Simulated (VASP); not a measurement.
Be2ZnO3, 12 atoms in the cell. The typed cell holds 12 atoms: a = 4.957 Å, b = 4.957 Å, c = 5.989 Å, α = 97.42°, β = 97.43°, γ = 120.21°. 

```yaml
Program: VASP 6.6.1
Task: single point
Functional: PBE
Potentials_or_basis: VASP PAW PBE potentials, release 64 (Be, Zn, O)
Cutoff: 600 eV
k_mesh: 6 × 6 × 4
Occupations: gaussian, width 0.2 eV
Spin: no spin polarisation
Dipole_correction: no
Further_INCAR_settings: ALGO = Normal; EDIFF = 1e-06; NBANDS = 46
```

Potentials or basis: VASP PAW PBE potentials, release 64 (Be, Zn, O).

The run is started by

```sh
$ cat potpaw_PBE.64/Be/POTCAR potpaw_PBE.64/Zn/POTCAR potpaw_PBE.64/O/POTCAR > POTCAR
$ mpirun -np 1 vasp_std > vasp.out
```

Hardware: 1 thread of Intel Xeon 8259CL, with other jobs on the host.

**Question.** Estimate the wall time of this run.

**Answer.** Wall time 9.7 min on 1 thread of Intel Xeon 8259CL, with other jobs on the host, peak memory 0.55 GiB. Counts: scf iterations 16, k points 76.
